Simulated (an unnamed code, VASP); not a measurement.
**Two plane-wave programs on AlP**

The input INCAR:

```
SYSTEM = AlP
ALGO     = Normal         ! electronic algorithm
EDIFF    = 1E-6           ! SCF threshold, eV
ENCUT    = 500            ! plane-wave cutoff, eV
GGA      = PE             ! functional
GGA_COMPAT= .FALSE.      
ISIF     = 2              ! what is computed and relaxed
ISMEAR   = 0              ! smearing method
LASPH    = .TRUE.         ! aspherical terms in the spheres
LCHARG   = .FALSE.        ! write CHGCAR
LREAL    = .FALSE.        ! projectors in reciprocal space
LWAVE    = .FALSE.        ! write WAVECAR
NBANDS   = 11             ! bands
NELM     = 120            ! most SCF steps
PREC     = Accurate       ! precision mode
SIGMA    = 0.01           ! smearing width, eV
```

KPOINTS

```
k-points
0
G
  6 6 6
  0 0 0
```

The input POSCAR:

```
AlP
1.0
    0.0000000000      2.7255000000      2.7255000000
    2.7255000000      0.0000000000      2.7255000000
    2.7255000000      2.7255000000      0.0000000000
Al P
1 1
Direct
   -0.0091726289      0.0091726289      0.0091726289
    0.2500000000      0.2500000000      0.2500000000
```

Input for the unnamed code:

```yaml
crystal:
  lattice:
    - [0.0, 2.7255, 2.7255]
    - [2.7255, 0.0, 2.7255]
    - [2.7255, 2.7255, 0.0]
  atoms:
    - { symbol: Al, position: [-0.009172628875435702, 0.009172628875435702, 0.009172628875435702] }
    - { symbol: P, position: [0.25, 0.25, 0.25] }
kpoints:
  mp_grid:
    grid: [6, 6, 6]
scf:
  convergence:
    dr2_threshold: 1.0e-09
  occupations:
    method: fixed
output:
  forces: true
```

Alike in both runs: task single point; functional PBE; k mesh 6 × 6 × 6; no spin polarisation.

|  | VASP | unnamed code |
| --- | --- | --- |
| version | VASP 6.6.1 | unnamed code |
| potentials or method | VASP PAW PBE potentials, release 64 (Al, P) | plane waves, PAW |
| plane-wave cutoff (eV) | 500 | 420 |
| occupations | gaussian, width 0.01 eV | fixed |
| valence electrons in the cell | 8 | 8 |

```csv
,VASP,unnamed code,unnamed code less VASP
rms of the force components (eV/Å),0.299,0.300,+0.0011
```

Atom by atom the forces differ by 0.001 eV/Å (rms over components).
